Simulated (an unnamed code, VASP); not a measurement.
H in VASP and in the unnamed code

```
H
1.0
     1.92390   -3.20527    0.00000
     1.92390    3.20527    0.00000
     0.00000    0.00000    5.20698
H
4
Direct
  0.67214 0.32786 0.17796
  0.32786 0.67214 0.67796
  0.32786 0.67214 0.82204
  0.67214 0.32786 0.32204
```

Alike in both runs: functional PBE; k mesh 6 × 6 × 4; occupations gaussian, width 0.1 eV; no spin polarisation.

The unnamed code relaxed the structure, and its values are those at the end. VASP's run is a single point on that final structure, the one shown.

```csv
,VASP,unnamed code
version,VASP 6.6.1,unnamed code
potentials or method,"VASP PAW PBE potentials, release 64 (H)","scalar-relativistic, plane waves, PAW"
plane-wave cutoff (eV),520,420
valence electrons in the cell,4,4
```

|  | VASP | unnamed code | unnamed code less VASP |
| --- | --- | --- | --- |
| gap on the k mesh at the Fermi level (eV) | 9.14 | 9.14 | -0.002 |
| least direct gap on the mesh (eV) | 9.15 | 9.15 | -0.002 |
| pressure (GPa) | -0.1 | 0.0 | +0.16 |
| rms of the force components (eV/Å) | 0.003 | 0.010 | +0.0067 |

Time and hardware:

|  | VASP | unnamed code |
| --- | --- | --- |
| wall time | not given | 16 s |
| run on | 1 core | 1 thread |
| processor | Intel Xeon 6975P-C (Granite Rapids) | Intel Xeon at 2.5 GHz (Skylake/Cascade Lake) |
| launch command | `mpirun -np 1 vasp_std > vasp.out` | `dft run input.yaml --threads 1 --pin off --max-ram 2560MiB --backend cpu --events-out ev --progress --plain --runs-dir out` |

Each run was timed once on a shared host, so it is rough. The unnamed code's time covers its whole relaxation, of 7 steps. The unnamed code was a development build. These times show the scale of the cost.
